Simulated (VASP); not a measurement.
Write the native input for VASP 6.6.1 that does the following.

| Quantity | Value |
| --- | --- |
| Task | single point |
| Functional | PBE |
| Dispersion | D3(BJ) |
| Potentials or basis | VASP PAW PBE potentials, release 64 (Al, N) |
| Cutoff | 520 eV |
| k mesh | 9 × 9 × 1 |
| Occupations | gaussian, width 0.02 eV |
| Spin | no spin polarisation |
| Dipole correction | yes |
| Further INCAR settings | ALGO = Normal; EDIFF = 1e-06; NBANDS = 11; NELMDL = -8 |

The structure of AlN lies in POSCAR:

```
AlN
1.0
    3.1270000000      0.0000000000      0.0000000000
   -1.5635000000      2.7080614376      0.0000000000
    0.0000000000      0.0000000000     28.0000000000
Al N
1 1
Direct
    0.3333333333      0.6666666667      0.5051071429
    0.6666666667      0.3333333333      0.4948928571
```

The input as run:

INCAR

```
SYSTEM = AlN
PREC = Accurate
ENCUT = 520
EDIFF = 1E-6
ISMEAR = 0
SIGMA = 0.02
LREAL = .FALSE.
LASPH = .TRUE.
NELM = 120
ALGO = Normal
ISIF = 2
LWAVE = .FALSE.
LCHARG = .FALSE.
LDIPOL = .TRUE.
IDIPOL = 3
DIPOL = 0.5 0.5 0.500
GGA = PE
IVDW = 12
NBANDS = 11
GGA_COMPAT = .FALSE.
NELMDL = -8
```

KPOINTS

```
Automatic mesh
0
G
  9 9 1
  0 0 0
```

Potentials or basis: VASP PAW PBE potentials, release 64 (Al, N).

The run is started by

```bash
$ cat potpaw_PBE.64/Al/POTCAR potpaw_PBE.64/N/POTCAR > POTCAR
$ mpirun -np 1 vasp_std > vasp.out
```

Results of the run:

```yaml
Largest_force: 1.670 eV/Å
Band_gap_on_the_k_mesh: 2.35 eV (least direct gap 2.87 eV)
Dispersion_energy_per_atom: -0.092 eV
```

It took 92 s on 1 thread of Intel Xeon 8259CL, on a shared host, peak memory 0.34 GiB.
